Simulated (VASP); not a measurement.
Input of a VASP 6.6.1 run:

The input INCAR:

```
SYSTEM = SiHC
PREC = Accurate ; ENCUT = 600
EDIFF = 1E-6 ; ISMEAR = 0
SIGMA = 0.1 ; LREAL = .False.
LASPH = .True. ; NELM = 120
ALGO = Normal ; ISIF = 2
LWAVE = .False. ; LCHARG = .True.
GGA = PE ; LELF = .True.
LVHAR = .True. ; NBANDS = 30
GGA_COMPAT = .False.
```

Contents of KPOINTS:

```
regular mesh
0
Gamma
  6 4 2
  0 0 0
```

Contents of POSCAR:

```
SiHC
1.0
    3.1266167327      0.0003153322      0.0123198715
   -0.0008704830      5.3188206643      0.0160284008
   -0.0369085256     -0.0202971484      8.5670511152
Si H C
4 4 4
Direct
    0.9581538418      0.0241018282      0.0422105477
    0.4582478802      0.5248577535      0.1130555223
    0.4584010279      0.5248043526      0.3958369232
    0.9585415705      0.0210231581      0.5429642467
    0.9586582193      0.0364454732      0.7184124017
    0.9580555894      0.6263948466      0.9006217532
    0.9583231658      0.2334927562      0.3225621990
    0.4583778016      0.9518549037      0.3499620195
    0.4581673211      0.1835547434      0.0620800148
    0.9581835765      0.6757245795      0.0262273351
    0.9584231085      0.3348213263      0.4371278091
    0.4584668975      0.8629242786      0.4674991876
```

Potentials or basis: VASP PAW PBE potentials, release 64 (Si, H, C).

The run is started by

```bash
$ cat potpaw_PBE.64/Si/POTCAR potpaw_PBE.64/H/POTCAR potpaw_PBE.64/C/POTCAR > POTCAR
$ mpirun -np 1 vasp_std > vasp.out
```

Q: Predict the largest force.

A: 0.026 eV/Å.

Q: What does it give for the pressure?

A: 0.0 GPa.

Q: Estimate the band gap on the k mesh.

A: 1.34 eV (least direct gap 1.58 eV).

Forces in eV/Å, atoms in the order of the input:
```
Si  -0.001  0.002  0.010
Si   0.000  0.002  0.000
Si   0.000 -0.006  0.000
Si   0.000 -0.001  0.005
H    0.000 -0.002 -0.014
H    0.000 -0.002 -0.010
H    0.000 -0.011 -0.017
H    0.000  0.011 -0.016
C    0.002 -0.003 -0.013
C   -0.001  0.001  0.013
C    0.001  0.019  0.018
C   -0.001 -0.011  0.023
```

A k mesh can miss the band edges.

The PBE single point behind this (12 atoms in its input) took 5.5 min on one MPI rank of AMD EPYC 7R13. The host was shared with other jobs, which can slow a run.
